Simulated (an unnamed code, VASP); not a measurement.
**One calculation of ZrS2, two programs**

The input INCAR:

```
ALGO = Normal ; EDIFF = 1E-8
ENCUT = 400 ; GGA = PS
GGA_COMPAT = F ; ISIF = 2
ISMEAR = -1 ; LASPH = T
LCHARG = F ; LEFG = T
LREAL = F ; LWAVE = F
NBANDS = 19 ; NELM = 120
PREC = Accurate ; SIGMA = 0.01
```

KPOINTS

```
k-points
0
Gamma
  10 10 5
```

The input POSCAR:

```
ZrS2
1.0
    3.6299990406     -0.0181499952     -0.0181499952
   -1.8307178772      3.1527463824     -0.0066433593
   -0.0292500000     -0.0292500000      5.8500000000
Zr S
1 2
Direct
    0.0000000000      0.0000000000      0.0000000000
    0.3333333333      0.6666666667      0.2492000000
    0.6666666667      0.3333333333      0.7508000000
```

Input for the unnamed code:

```yaml
crystal:
  lattice:
    - [3.6299990406, -0.0181499952, -0.0181499952]
    - [-1.8307178772, 3.1527463824, -0.0066433593]
    - [-0.02925, -0.02925, 5.85]
  atoms:
    - { symbol: Zr, position: [0.0, 0.0, 0.0] }
    - { symbol: S, position: [0.3333333333, 0.6666666667, 0.2492] }
    - { symbol: S, position: [0.6666666667, 0.3333333333, 0.7508] }
kpoints:
  mp_grid: { grid: [10, 10, 5] }
scf:
  occupations: { method: fermi_dirac, width: 0.01 }
hamiltonian:
  xc: pbesol
  pseudopotentials: { kind: all_electron, datasets: crystal }
output:
  forces: true
  stress: true
  eigenvalues: true
  efg: { contact_densities: true }
```

Change from the starting cell: equal xy, yz and zx shear strains of -1 %, crystal datasets.

Alike in both runs: task electric field gradients; functional PBEsol; k mesh 10 × 10 × 5; occupations fermi-dirac, width 0.01 eV; no spin polarisation.

|  | VASP | unnamed code |
| --- | --- | --- |
| version | VASP 6.6.1 | unnamed code |
| potentials or method | VASP PAW PBE potentials, release 64 (Zr_sv, S), cutoff 400 eV | all-electron PAW with datasets made for the crystal, scalar-relativistic |

VASP gave:

- gap on the k mesh at the Fermi level (eV): 0.73
- pressure (GPa): -0.3
- traceless stress, the component that is largest in VASP (GPa): 0.78
- rms of the force components (eV/Å): 0.063
- size of Vzz on the site where it differs most (V/Å²): 18.9

**Question.** Estimate the unnamed code's values.

**Answer.** gap on the k mesh at the Fermi level (eV): 0.73; pressure (GPa): -0.3; traceless stress, the component that is largest in VASP (GPa): 0.78; rms of the force components (eV/Å): 0.067; size of Vzz on the site where it differs most (V/Å²): 17.7.

VASP's potentials were made for PBE, not for PBEsol. Atom by atom the forces differ by 0.008 eV/Å (rms over components). The unnamed code ran all-electron here, and VASP with PAW potentials.

Run times:

- unnamed code: 25 s of wall time on 1 thread of an Intel Xeon 6975P-C (Granite Rapids), started by `dft run input.yaml --threads 1 --pin off --max-ram 6144MiB --backend cpu --events-out ev --progress --plain --runs-dir out`.

Each time is that of a single run on a host shared with other jobs, which can slow it. A run may also have computed things that aren't shown. The unnamed code was a development build.
